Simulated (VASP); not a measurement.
# GaN: single point with r2SCAN

The system is GaN.

```
CELL_PARAMETERS angstrom
2.96720 0.00000 0.00000
-1.48360 2.56967 0.00000
0.00000 0.00000 5.03293
ATOMIC_POSITIONS crystal
Ga 0.00000 0.00000 0.00000
Ga 0.00000 0.00000 0.50000
N 0.33333 0.66667 0.25000
N 0.66667 0.33333 0.75000
```

```yaml
Program: VASP 6.6.1
Task: single point
Functional: r2SCAN
Potentials_or_basis: VASP PAW PBE potentials, release 64 (Ga_d, N)
Cutoff: 520 eV
k_mesh: 12 × 12 × 4
Occupations: fermi-dirac, width 0.02 eV
Spin: no spin polarisation
Dipole_correction: no
Further_INCAR_settings: ALGO = Normal; EDIFF = 1e-06; NBANDS = 26
```

- Pressure: 1.1 GPa
- Band gap on the k mesh: 1.88 eV (least direct gap 2.27 eV)

Stress tensor (GPa, compression positive):
```
1.08 0.00 0.00
0.00 1.08 0.00
0.00 0.00 1.17
```

Levels at points of the mesh, in eV from the valence-band top:
```
           k point  band 14  band 15  band 16  band 17  band 18  band 19  band 20  band 21  band 22  band 23
(0.00, 0.00, 0.00)    -0.95    -0.57    -0.57    -0.12    -0.12     2.15     5.20    10.19    11.21    11.21
(0.50, 0.00, 0.00)    -6.29    -5.12    -2.96    -2.77    -0.26     4.17     5.62     5.78     9.63    10.20
(0.00, 0.00, 0.50)    -5.29    -0.31    -0.31    -0.31    -0.31     4.93     4.93    10.07    10.07    11.83
(0.50, 0.00, 0.50)    -7.93    -2.26    -2.26    -1.78    -1.78     3.55     3.55     8.67     8.67    11.15
```

Wall time 2.4 min on 1 thread of Intel(R) Xeon(R) Platinum 8488C (Sapphire Rapids) (shared host), peak memory 0.19 GiB.

Caveat: the PAW data sets were made with another functional, which shifts forces and pressure a little. A k mesh can miss the band edges.
